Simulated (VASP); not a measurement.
# Zn36H2O37 in VASP: further runs, part 2 of 2

VASP 6.6.1. The steps go on from the part before.

**4. Single point, revPBE+D3(BJ)**

The input, INCAR:

```
SYSTEM = Zn36H2O37
  PREC = Accurate
  ENCUT = 520
  EDIFF = 1E-6
  ISMEAR = 0
  SIGMA = 0.03
  LREAL = Auto
  LASPH = .True.
  NELM = 120
  ALGO = Normal
  ISIF = 2
  LWAVE = .False.
  LCHARG = .False.
  GGA = RE
  IVDW = 12
  NBANDS = 371
  GGA_COMPAT = .False.
  NELMDL = -8
```

The input, KPOINTS:

```
regular mesh
0
Gamma
  1 1 1
  0 0 0
```

The input, POSCAR:

```
Zn36H2O37
1.0
    9.7500000000      0.0000000000      0.0000000000
    0.0000000000     10.4140000000      0.0000000000
    0.0000000000      0.0000000000     22.0673593120
Zn O H
36 37 2
Direct
    0.1666666700      0.0000000000      0.1132895000
    0.0000000000      0.2500000000      0.1558045100
   -0.0008895900      0.0013315200      0.2427338300
    0.1659947700      0.2542230600      0.2820419600
    0.1596434400      0.0024560800      0.3715893400
   -0.0004366700      0.2718195400      0.3982880700
    0.1666666700      0.5000000000      0.1132895000
    0.0000000000      0.7500000000      0.1558045100
   -0.0007765900      0.5045909700      0.2425609300
    0.1693873400      0.7529576400      0.2846152400
    0.1644195500      0.5042961200      0.3729882400
    0.0003798000      0.7685059100      0.4000719900
    0.5000000000      0.0000000000      0.1132895000
    0.3333333300      0.2500000000      0.1558045100
    0.3330587700      0.0030957000      0.2419543800
    0.5003807300      0.2540710000      0.2818758200
    0.5074017000      0.0017043300      0.3706242100
    0.3334881800      0.2746800800      0.3972687800
    0.5000000000      0.5000000000      0.1132895000
    0.3333333300      0.7500000000      0.1558045100
    0.3333302200      0.5030758800      0.2425854500
    0.4976819000      0.7527517100      0.2838385100
    0.5017525500      0.5050368100      0.3733037800
    0.3323031400      0.7351122000      0.4196865200
    0.8333333300      0.0000000000      0.1132895000
    0.6666666700      0.2500000000      0.1558045100
    0.6681326600      0.0016779000      0.2425811800
    0.8334243100      0.2542383900      0.2824676800
    0.8336484700      0.0005984900      0.3756134900
    0.6665098600      0.2700277700      0.3982525400
    0.8333333300      0.5000000000      0.1132895000
    0.6666666700      0.7500000000      0.1558045100
    0.6668590900      0.5039475100      0.2426571600
    0.8323130200      0.7529205200      0.2839758000
    0.8320698300      0.5043520400      0.3748484500
    0.6600146500      0.7690911100      0.4025629100
    0.1666666700      0.1885000000      0.1132895000
    0.0000000000      0.4385000000      0.1558045100
   -0.0002952900      0.1911319100      0.2428966600
    0.1659980000      0.4437968300      0.2842093000
    0.1670699800      0.1924603200      0.3703615500
   -0.0004248600      0.4474933000      0.4130557700
    0.1666666700      0.6885000000      0.1132895000
    0.0000000000      0.9385000000      0.1558045100
    0.0005783600      0.6941059800      0.2438781600
    0.1674271400      0.9439291300      0.2848108100
    0.1692754700      0.6950473800      0.3714404300
    0.0008711300      0.9454446100      0.4147291600
    0.5000000000      0.1885000000      0.1132895000
    0.3333333300      0.4385000000      0.1558045100
    0.3330089600      0.1922888600      0.2429081700
    0.5001299500      0.4433346500      0.2842035900
    0.4988363400      0.1917531500      0.3699983800
    0.3328139100      0.4503071400      0.4120172200
    0.5000000000      0.6885000000      0.1132895000
    0.3333333300      0.9385000000      0.1558045100
    0.3327193000      0.6922000800      0.2423900400
    0.4994532500      0.9438889400      0.2839837300
    0.4970783600      0.6943528900      0.3693152100
    0.3337649200      0.9460729300      0.4094059400
    0.8333333300      0.1885000000      0.1132895000
    0.6666666700      0.4385000000      0.1558045100
    0.6670917000      0.1913534800      0.2429000600
    0.8332579200      0.4442045900      0.2849710000
    0.8336168300      0.1912952600      0.3702823900
    0.6658454500      0.4455242100      0.4131118400
    0.8333333300      0.6885000000      0.1132895000
    0.6666666700      0.9385000000      0.1558045100
    0.6661253000      0.6933235200      0.2431131600
    0.8335008300      0.9433222500      0.2856530300
    0.8304865100      0.6946940400      0.3723523700
    0.6663297100      0.9469351000      0.4143438800
    0.3777176400      0.7758181000      0.4994101800
    0.3428783500      0.7164410600      0.5294550300
    0.3381408400      0.9443671100      0.4538503900
```

Potentials or basis: VASP PAW PBE potentials, release 64 (Zn, O, H).

Run with:

```console
> cat potpaw_PBE.64/Zn/POTCAR potpaw_PBE.64/O/POTCAR potpaw_PBE.64/H/POTCAR > POTCAR
> mpirun -np 1 vasp_gam > vasp.out
```

Run time: 59 min. Hardware: 1 thread of Intel Xeon 8259CL, shared host; peak memory 1.8 GiB.

The run converged. Its results:

- Free energy: -324.7712 eV
- Largest force: 1.493 eV/Å
- Band gap on the k mesh: 0.75 eV
- Dispersion energy per atom: -0.335 eV

Forces in eV/Å, atoms in the order of the input:
```
Zn  -0.011  1.100  0.996
Zn  -0.005 -0.814 -0.570
Zn  -0.002 -0.009 -0.014
Zn  -0.002  0.004  0.011
Zn   0.022  0.002 -0.092
Zn  -0.001 -0.076  0.048
Zn   0.007  1.104  1.004
Zn   0.012 -0.857 -0.475
Zn  -0.006 -0.010 -0.016
Zn  -0.004  0.002  0.004
Zn   0.002 -0.003 -0.114
Zn  -0.001 -0.085  0.053
Zn   0.013  1.098  1.001
Zn  -0.001 -0.789 -0.607
Zn   0.001 -0.005 -0.015
Zn   0.002  0.003  0.012
Zn  -0.011 -0.010 -0.088
Zn   0.005 -0.063  0.046
Zn  -0.002  1.105  1.004
Zn  -0.002 -0.844 -0.586
Zn   0.002 -0.011 -0.010
Zn   0.005  0.004 -0.001
Zn   0.002  0.003 -0.108
Zn  -0.046 -0.063 -0.122
Zn  -0.002  1.103  1.001
Zn   0.006 -0.807 -0.575
Zn   0.002 -0.009 -0.011
Zn   0.001  0.004  0.015
Zn   0.000  0.005 -0.111
Zn  -0.002 -0.080  0.048
Zn  -0.006  1.093  0.998
Zn  -0.012 -0.845 -0.523
Zn   0.000 -0.010 -0.014
Zn   0.001 -0.002  0.010
Zn  -0.002 -0.005 -0.114
Zn  -0.001 -0.088  0.073
O    0.002 -0.489 -0.014
O   -0.009  0.207 -0.547
O    0.000 -0.001 -0.015
O    0.005  0.014  0.044
O    0.010 -0.060 -0.020
O    0.003  0.130  0.223
O   -0.028 -0.477 -0.026
O    0.002  0.206 -0.566
O    0.006  0.016 -0.019
O    0.005  0.007  0.020
O    0.035 -0.003 -0.052
O    0.004  0.119  0.246
O   -0.004 -0.489 -0.011
O   -0.003  0.183 -0.600
O   -0.002  0.002 -0.014
O   -0.002  0.013  0.052
O   -0.014 -0.060 -0.026
O    0.000  0.111  0.210
O    0.008 -0.477 -0.033
O   -0.008  0.209 -0.625
O   -0.004  0.006 -0.025
O   -0.007  0.006  0.020
O   -0.049 -0.003 -0.058
O   -0.014  0.008  0.086
O    0.001 -0.487 -0.019
O    0.008  0.197 -0.568
O    0.001 -0.002 -0.017
O    0.001  0.017  0.052
O    0.001 -0.061 -0.039
O    0.005  0.121  0.222
O    0.016 -0.477 -0.006
O    0.009  0.212 -0.595
O   -0.005  0.012 -0.017
O    0.002  0.017  0.053
O   -0.010 -0.039 -0.023
O   -0.001  0.128  0.233
O    0.091  0.067  0.245
H   -0.019 -0.048  0.075
H    0.002  0.021  0.000
```

Levels at points of the mesh, in eV from the valence-band top:
```tsv
k point	band 326	band 327	band 328	band 329	band 330	band 331
(0.00, 0.00, 0.00)	-0.22	-0.19	0.00	0.75	1.87	2.31
```

Caveat: the k points lie up to 0.64 Å⁻¹ apart; there is no dipole correction, which matters where the two faces differ; semilocal functionals underestimate gaps, and a narrow one can read as zero; the PAW data sets were made with another functional, which shifts forces and pressure a little.

**5. The runs side by side**

```csv
level,potentials or basis,cell,dipole correction,gap on the mesh (eV),largest force (eV/Å)
PBE+D3(BJ),"VASP PAW PBE potentials, release 64 (Zn, O, H)","as given, atomic positions A",yes,0.69,1.58
LDA,"VASP PAW LDA potentials, release 64 (Zn, O, H)","as given, atomic positions A",no,0.66,2.09
revPBE+D3(BJ),"VASP PAW PBE potentials, release 64 (Zn, O, H)","as given, atomic positions B",no,0.75,1.49
```

Alike in all rows: task single point; no spin polarisation; k mesh 1 × 1 × 1; cutoff (eV) 520; smearing gaussian 0.03 eV.

Caveats: all runs use coarse meshes; semilocal functionals underestimate gaps, and a narrow one can read as zero; there is no dipole correction, which matters where the two faces differ (at least some runs); the PAW data sets were made with another functional, which shifts forces and pressure a little (at least some runs).

Absolute energies hang on the potentials; compare differences alone.
